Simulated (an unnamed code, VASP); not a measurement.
H4C in VASP and in the unnamed code

```
CELL_PARAMETERS angstrom
7.68347 0.00000 0.00000
0.00000 7.68347 0.00000
0.00000 0.00000 7.68347
ATOMIC_POSITIONS crystal
C 0.11332 0.75925 0.35219
C 0.10486 0.40959 0.91914
C 0.44003 0.09551 0.85437
C 0.60526 0.91987 0.26931
C 0.89750 0.85490 0.78821
C 0.79735 0.39588 0.27377
C 0.47526 0.65349 0.66233
C 0.30867 0.29239 0.38889
H 0.17868 0.87604 0.39808
H 0.06723 0.68442 0.46293
H 0.20353 0.68074 0.27680
H 0.00341 0.79620 0.27098
H 0.05622 0.50830 0.00810
H 0.06441 0.44090 0.78701
H 0.05320 0.28309 0.95597
H 0.24601 0.40582 0.92568
H 0.38512 0.13312 0.97892
H 0.34965 0.00949 0.78767
H 0.56254 0.02831 0.87565
H 0.46244 0.21068 0.77528
H 0.55464 0.96950 0.39175
H 0.67532 0.02298 0.20272
H 0.49809 0.87658 0.18808
H 0.69190 0.81098 0.29500
H 0.90407 0.95293 0.89020
H 0.83420 0.73874 0.83839
H 0.02832 0.82239 0.74556
H 0.82339 0.90546 0.67858
H 0.73772 0.40257 0.14553
H 0.84698 0.26527 0.29629
H 0.70075 0.42741 0.37218
H 0.90408 0.48792 0.28086
H 0.52513 0.73755 0.76431
H 0.37759 0.56617 0.71578
H 0.58162 0.57807 0.60722
H 0.41664 0.73271 0.56078
H 0.33798 0.42073 0.43994
H 0.28007 0.20486 0.49633
H 0.42022 0.24386 0.31706
H 0.19667 0.30044 0.30285
```

Alike in both runs: functional r2SCAN; dispersion D3(BJ); k mesh 1 × 1 × 1; occupations fermi-dirac, width 0.05 eV; no spin polarisation.

The unnamed code relaxed the structure, and its values are those at the end. VASP's run is a single point on that final structure, the one shown.

|  | VASP | unnamed code |
| --- | --- | --- |
| version | VASP 6.6.1 | unnamed code |
| potentials or method | VASP PAW PBE potentials, release 64 (C_h, H_h) | scalar-relativistic, plane waves, PAW |
| plane-wave cutoff (eV) | 1060 | 500 |
| valence electrons in the cell | 64 | 64 |

```tsv
	VASP	unnamed code	unnamed code less VASP
rms of the force components (eV/Å)	0.019	0.018	-0.0006
```

VASP's potentials were made for PBE, not for r2SCAN. The unnamed code's warnings: dispersion damping borrowed.

Time and hardware:

- unnamed code: 258 s of wall time on 1 thread of an Arm Neoverse V1, started by `dft run input.yaml --threads 1 --pin off --max-ram 3072MiB --backend cpu --events-out ev --progress --plain --runs-dir out`.

Each time is that of a single run on a host shared with other jobs, which can slow it. The unnamed code's time covers its whole relaxation, of 6 steps. The unnamed code was a development build. These times show the scale of the cost.
